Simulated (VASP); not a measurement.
Input of a VASP 6.6.1 run:

File INCAR:

```
PREC = Accurate
ENCUT = 500
EDIFF = 1E-6
ISMEAR = 0
SIGMA = 0.2
LREAL = False
LASPH = True
NELM = 120
ALGO = Normal
ISIF = 2
LWAVE = False
LCHARG = False
GGA = PE
NBANDS = 26
GGA_COMPAT = False
```

The input KPOINTS:

```
regular mesh
0
Gamma
  4 4 4
```

Contents of POSCAR:

```
Al2GaP3
1.0
   -2.2578309119      2.4408397319      4.9772254691
    2.2578309119     -2.4408397319      4.9772254691
    2.2578309119      2.4408397319     -4.9772254691
Al Ga P
2 1 3
Direct
    0.1296250271      0.1296250271      0.0000000000
    0.8703749729      0.8703749729      0.0000000000
    0.0000000000      0.5000000000      0.5000000000
    0.6320122993      0.6320122993      0.0000000000
    0.3679877007      0.3679877007      0.0000000000
    0.5000000000      0.0000000000      0.5000000000
```

Potentials or basis: VASP PAW PBE potentials, release 64 (Al, Ga_d, P).

Launch:

```console
$ cat potpaw_PBE.64/Al/POTCAR potpaw_PBE.64/Ga_d/POTCAR potpaw_PBE.64/P/POTCAR > POTCAR
$ mpirun -np 1 vasp_std > vasp.out
```

Task: What does it give for the pressure?

Result: -0.1 GPa.

Task: Estimate the largest force.

Result: 0.022 eV/Å.

Forces on the atoms (eV/Å):
```
Al   0.000  0.000 -0.005
Al   0.000  0.000  0.005
Ga   0.000  0.000  0.000
P    0.000  0.000 -0.022
P    0.000  0.000  0.022
P    0.000  0.000  0.000
```

Caveat: the k points lie up to 0.38 Å⁻¹ apart, too coarse for converged energies and pressures of a metal.

Time and hardware: the PBE single point behind this (6 atoms in its input) took 57 s of wall time on one MPI rank of Intel Xeon 8481C. The host was shared with other jobs, which can slow a run.
